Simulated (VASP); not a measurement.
A run of VASP 6.6.1:

The input INCAR:

```
SYSTEM = BaTlN
  ALGO = Normal
  EDIFF = 1E-6
  ENCUT = 600
  GGA = PE
  GGA_COMPAT = .False.
  ISIF = 2
  ISMEAR = 0
  LASPH = .True.
  LCHARG = .False.
  LREAL = .False.
  LWAVE = .False.
  NBANDS = 37
  NELM = 120
  PREC = Accurate
  SIGMA = 0.15
```

Contents of KPOINTS:

```
k-points
0
Gamma
  3 3 2
  0 0 0
```

The input POSCAR:

```
BaTlN
1.0
    5.1999147659      0.0000000000      0.0000000000
    0.0000000000      5.1999147659      0.0000000000
    0.0000000000      0.0000000000      6.5722845154
Ba Tl N
2 2 2
Direct
    0.0000000000      0.0000000000      0.0000000000
    0.5000000000      0.5000000000      0.0000000000
    0.0000000000      0.5000000000      0.4704478757
    0.5000000000      0.0000000000      0.5295521243
    0.0000000000      0.5000000000      0.1450539585
    0.5000000000      0.0000000000      0.8549460415
```

Potentials or basis: VASP PAW PBE potentials, release 64 (Ba_sv, Tl_d, N).

Command:

```sh
$ cat potpaw_PBE.64/Ba_sv/POTCAR potpaw_PBE.64/Tl_d/POTCAR potpaw_PBE.64/N/POTCAR > POTCAR
$ mpirun -np 1 vasp_std > vasp.out
```

Hardware: 1 thread of Intel Xeon 8481C, with other jobs on the host.

Problem. Estimate the wall time of this run.

Solution. Run time: 87 s on 1 thread of Intel Xeon 8481C, with other jobs on the host, peak memory 0.31 GiB. Counts: scf iterations 17, k points 6.
